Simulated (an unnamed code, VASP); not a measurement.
# Two plane-wave programs on CaF2

```xyz
3
Lattice="0.0000 2.7465 2.7465 2.7465 0.0000 2.7465 2.7465 2.7465 0.0000" Properties=species:S:1:pos:R:3 pbc="T T T"
Ca    0.0000    0.0000    0.0000
F     1.3733    1.3733    1.3733
F     4.1198    4.1198    4.1198
```

Alike in both runs: task single point; functional r2SCAN; k mesh 6 × 6 × 6; no spin polarisation.

|  | VASP | unnamed code |
| --- | --- | --- |
| version | VASP 6.6.1 | unnamed code |
| potentials or method | VASP PAW PBE potentials, release 64 (Ca_sv, F) | plane waves, PAW |
| plane-wave cutoff (eV) | 660 | 500 |
| occupations | gaussian, width 0.01 eV | fixed |
| valence electrons in the cell | 24 | 24 |

VASP gave:

| Property | Result |
| --- | --- |
| gap on the k mesh at the Fermi level (eV) | 7.85 |
| pressure (GPa) | -2.2 |

Q: What did the unnamed code give for the same quantities?

A: gap on the k mesh at the Fermi level (eV): 7.86; pressure (GPa): -2.5.

VASP's potentials were made for PBE, not for r2SCAN.

Run times:

- unnamed code: 1.9 s of wall time on 2 threads of an Intel Xeon Platinum 8259CL (Skylake/Cascade Lake), started by `dft run input.yaml --threads 2 --pin off --max-ram 3686MiB --backend cpu --events-out ev --progress --plain --runs-dir out`.

Each time is that of a single run on a host shared with other jobs, which can slow it. A time includes anything else that the run computed. The unnamed code was a development build.
